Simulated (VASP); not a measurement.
# WSe2 in VASP: single point with PBEsol+D4

Aim: the single point of WSe2 with PBEsol+D4.

Everything below comes from runs of VASP 6.6.1. Logs are shortened: lines on timing, memory, paths and dates and some standing lists are left out, and cuts for length are marked.

### 1 The cell of the first run

The cell holds a slab with vacuum, 3 atoms: a = 3.303 Å, b = 3.303 Å, c = 25.040 Å, α = 90.00°, β = 90.00°, γ = 120.00°.

### 2 Single point, PBEsol+D4

INCAR reads:

```
PREC = Accurate
ENCUT = 400
EDIFF = 1E-6
ISMEAR = 0
SIGMA = 0.04
LREAL = F
LASPH = T
NELM = 120
ALGO = Normal
ISIF = 2
LWAVE = F
LCHARG = F
LDIPOL = T
IDIPOL = 3
DIPOL = 0.5 0.5 0.371
GGA = PS
IVDW = 13
NBANDS = 20
GGA_COMPAT = F
NELMDL = -8
```

KPOINTS reads:

```
Automatic mesh
0
Gamma
  12 12 1
```

POSCAR reads:

```
WSe2
1.0
    3.3033090957      0.0000000000      0.0000000000
   -1.6516545479      2.8607495934      0.0000000000
    0.0000000000      0.0000000000     25.0400000000
Se W
2 1
Direct
    0.6666666667      0.3333333333      0.3047035047
    0.6666666667      0.3333333333      0.4370441963
    0.3333333333      0.6666666667      0.3709270971
```

Potentials or basis: VASP PAW PBE potentials, release 64 (Se, W_sv).

The run is started by

```console
cat potpaw_PBE.64/Se/POTCAR potpaw_PBE.64/W_sv/POTCAR > POTCAR
mpirun -np 1 vasp_std > vasp.out
```

OUTCAR:

```text
PREC = Accurate
   ENCUT = 400
   EDIFF = 1E-6
   ISMEAR = 0
   LREAL = F
   LASPH = T
   NELM = 120
   ISIF = 2
   GGA = PS
   IVDW = 13
   NELMDL = -8

 ion  position               nearest neighbor table
   1  0.667  0.333  0.305-   3 2.53   3 2.53   3 2.53
   2  0.667  0.333  0.437-   3 2.53   3 2.53   3 2.53
   3  0.333  0.667  0.371-   2 2.53   2 2.53   2 2.53   1 2.53   1 2.53   1 2.53

  LATTYP: Found a hexagonal cell.
 ALAT       =     3.3033090957
 C/A-ratio  =     7.5802776169

  Lattice vectors:

 A1 = (   3.3033090957,   0.0000000000,   0.0000000000)
 A2 = (  -1.6516545479,   2.8607495934,   0.0000000000)
 A3 = (   0.0000000000,   0.0000000000,  25.0400000000)

Analysis of symmetry for initial positions (statically):
=====================================================================
 Subroutine PRICEL returns:
 Original cell was already a primitive cell.

 Routine SETGRP: Setting up the symmetry group for a
 hexagonal supercell.

 Subroutine GETGRP returns: Found  6 space group operations
 (whereof  6 operations were pure point group operations)
 out of a pool of 24 trial point group operations.

The static configuration has the point symmetry C_3v.

Analysis of symmetry for dynamics (positions and initial velocities):
=====================================================================
 Subroutine PRICEL returns:
 Original cell was already a primitive cell.

 Routine SETGRP: Setting up the symmetry group for a
 hexagonal supercell.

 Subroutine GETGRP returns: Found  6 space group operations
 (whereof  6 operations were pure point group operations)
 out of a pool of 24 trial point group operations.

The dynamic configuration has the point symmetry C_3v.

 Subroutine INISYM returns: Found  6 space group operations
 (whereof  6 operations are pure point group operations),
 and found     1 'primitive' translations

----------------------------------------------------------------------------------------

                                     Primitive cell

  volume of cell :     236.6265

  direct lattice vectors                    reciprocal lattice vectors
     3.303309096  0.000000000  0.000000000     0.302726742  0.174779366  0.000000000
    -1.651654548  2.860749593  0.000000000     0.000000000  0.349558732  0.000000000
     0.000000000  0.000000000 25.040000000     0.000000000  0.000000000  0.039936102

[... 83 lines left out ...]
   IBRION =     -1    ionic relax: 0-MD 1-quasi-New 2-CG
   NFREE  =      0    steps in history (QN), initial steepest desc. (CG)
   ISIF   =      2    stress and relaxation
   ISYM   =      2    0-nonsym 1-usesym 2-fastsym
   POTIM  = 0.5000    time-step for ionic-motion
   TEBEG  =    0.0;   TEEND  =   0.0 temperature during run
   PSTRESS=    0.0 pullay stress
   NELECT =      26.0000    total number of electrons
   NUPDOWN=      -1.0000    fix difference up-down
   EMIN   =  10.00;   EMAX   =-10.00  energy-range for DOS
   EFERMI =   0.00;   METHOD = LEGACY
   ISMEAR =     0;   SIGMA  =   0.04  broadening in eV -4-tet -1-fermi 0-gaus
   EFERMI_NEDOS =   21; number of points for ismear=-14 and -15
   IALGO  =     38    algorithm
   IMIX   =      4    mixing-type and parameters
     AMIX     =   0.40;   BMIX     =  1.00
     AMIX_MAG =   1.60;   BMIX_MAG =  1.00
  volume/ion in A,a.u.               =      78.88       532.28
  Fermi-wavevector in a.u.,A,eV,Ry     =   0.784112  1.481757  8.365294  0.614832
  Thomas-Fermi vector in A             =   1.888178
   LORBIT       =      0    0 simple, 1 ext, 2 COOP (PROOUT), +10 PAW based schemes
   GGA     = PS    functional components
   LHFCALC =     F    Hartree Fock is set to
   AEXX    =    0.0000 exact exchange contribution
   IVDW    =    13    specifies the selected vdW correction
   LEPSILON=     F    determine dielectric tensor
   LRPA    =     F    only Hartree local field effects (RPA)
 non-spin polarized calculation
 Gauss-broadening in eV      SIGMA  =   0.04
  energy-cutoff  :      400.00
  volume of cell :      236.63
 maximum number of plane-waves:      4353
 NGX is ok and might be reduce to    24
   NGX = 11   NGY = 11   NGZ = 81

 dipolmoment           0.000000      0.000000     -0.000001 electrons x Angstroem

 number of electron      25.9999996 magnetization

 dipolmoment           0.000000      0.000000      0.000131 electrons x Angstroem

 Free energy of the ion-electron system (eV)
  ---------------------------------------------------
  ext. energy  EPLUGINS =         0.00000000
  ---------------------------------------------------
  free energy    TOTEN  =       -23.22611878 eV

  energy without entropy =      -23.22611878  energy(sigma->0) =      -23.22611878

 E-fermi :  -2.1614     XC(G=0):  -3.2044

 val. band max:       -2.3622458579   @ k =   0.3333   0.3333   0.0000
 cond. band min:      -0.8132721477   @ k =   0.3333   0.3333   0.0000
 fundamental gap:      1.5489737102
 Fermi energy:        -2.1614303035

 k-point     1 :       0.0000    0.0000    0.0000
  band No.  band energies     occupation
      1     -76.3310      2.00000
      2     -40.5735      2.00000
      3     -40.4575      2.00000
      4     -40.4575      2.00000
      5     -17.1735      2.00000
      6     -15.8460      2.00000
[... 426 lines left out ...]
     19       4.0780      0.00000
     20       6.3629      0.00000

------------------------ aborting loop because EDIFF is reached ----------------------------------------

 vacuum level on the upper side and lower side of the slab       (xc-potential included)        -0.007        -0.009

  DFT-D4 for vdW energy calculation

  Edisp (eV):   -0.56572

  FORCE on cell =-STRESS in cart. coord.  units (eV):
  Direction    XX          YY          ZZ          XY          YZ          ZX
  --------------------------------------------------------------------------------------
  -------------------------------------------------------------------------------------
  Total      -1.26763    -1.26763     0.22305     0.00000     0.00000    -0.00000
  in kB      -8.58300    -8.58300     1.51025     0.00000     0.00000    -0.00000
  external pressure =       -5.22 kB  Pullay stress =        0.00 kB

 VOLUME and BASIS-vectors are now :
 -----------------------------------------------------------------------------
  energy-cutoff  :      400.00
  volume of cell :      236.63
      direct lattice vectors                 reciprocal lattice vectors
     3.303309096  0.000000000  0.000000000     0.302726742  0.174779366  0.000000000
    -1.651654548  2.860749593  0.000000000     0.000000000  0.349558732  0.000000000
     0.000000000  0.000000000 25.040000000     0.000000000  0.000000000  0.039936102

 POSITION                                       TOTAL-FORCE (eV/Angst)
 -----------------------------------------------------------------------------------
      1.65165      0.95358      7.62978         0.000000      0.000000     -0.054063
      1.65165      0.95358     10.94359         0.000000     -0.000000      0.093703
     -0.00000      1.90717      9.28801        -0.000000      0.000000     -0.039640
 -----------------------------------------------------------------------------------
    total drift:                                0.000000     -0.000000     -0.000260

  FREE ENERGIE OF THE ION-ELECTRON SYSTEM (eV)
  ---------------------------------------------------
  free  energy   TOTEN  =       -23.7918369680 eV

  energy  without entropy=      -23.7918369680  energy(sigma->0) =      -23.79183697

 vacuum level on the upper side and lower side of the slab         2.816         2.814
```

OSZICAR:

```text
N       E                     dE             d eps       ncg     rms          rms(c)
DAV:   1     0.153312092399E+03    0.15331E+03   -0.11906E+04   912   0.823E+02
DAV:   2    -0.106788669515E+02   -0.16399E+03   -0.16059E+03  1024   0.206E+02
DAV:   3    -0.240594320875E+02   -0.13381E+02   -0.13313E+02  1096   0.587E+01
[... 17 lines left out ...]
DAV:  21    -0.232261033849E+02   -0.34913E-04   -0.14360E-06   784   0.314E-03    0.175E-03
DAV:  22    -0.232261091828E+02   -0.57980E-05   -0.93082E-08   728   0.117E-03    0.713E-04
DAV:  23    -0.232261163762E+02   -0.71934E-05   -0.23269E-07   676   0.116E-03    0.462E-04
DAV:  24    -0.232261184245E+02   -0.20483E-05   -0.70995E-08   700   0.641E-04    0.113E-04
DAV:  25    -0.232261187808E+02   -0.35631E-06   -0.54386E-09   568   0.195E-04
   1 F= -.23791837E+02 E0= -.23791837E+02  d E =-.354864E-14
```

stdout:

```text
POSCAR found type information on POSCAR SeW
 POSCAR found :  2 types and       3 ions
 scaLAPACK will be used
 -----------------------------------------------------------------------------
|                                                                             |
|                                                                             |
|     You enforced a specific xc type in the INCAR file but a different       |
|     I HOPE YOU KNOW WHAT YOU ARE DOING!                                     |
|                                                                             |
 -----------------------------------------------------------------------------

 LDA part: xc-table for (Slater+PW92), standard interpolation
 POSCAR, INCAR and KPOINTS ok, starting setup
 FFT: planning ... GRIDC
 FFT: planning ... GRID_SOFT
 FFT: planning ... GRID
 WAVECAR not read
 entering main loop
```

Wall time 3.5 min (1 thread of Intel Xeon 8259CL, shared host); peak memory 0.29 GiB.

What came out:

```
Free energy                : -23.7918 eV
Largest force              : 0.094 eV/Å
Band gap on the k mesh     : 1.55 eV
Dispersion energy per atom : -0.189 eV
```

Forces on the atoms (eV/Å):
```
Se   0.000  0.000 -0.054
Se   0.000  0.000  0.094
W    0.000  0.000 -0.040
```

Levels at points of the mesh, in eV from the valence-band top:
| k point | band 10 | band 11 | band 12 | band 13 | band 14 | band 15 | band 16 | band 17 |
| --- | --- | --- | --- | --- | --- | --- | --- | --- |
| (0.00, 0.00, 0.00) | -2.10 | -1.27 | -1.27 | -0.27 | 2.99 | 2.99 | 3.21 | 3.21 |
| (0.50, 0.00, 0.00) | -3.04 | -2.07 | -0.98 | -0.94 | 2.40 | 2.79 | 3.76 | 4.38 |

Caveat: the PAW data sets were made with another functional, which shifts forces and pressure a little; spin-orbit coupling is left out, which moves the levels of the heavy elements.
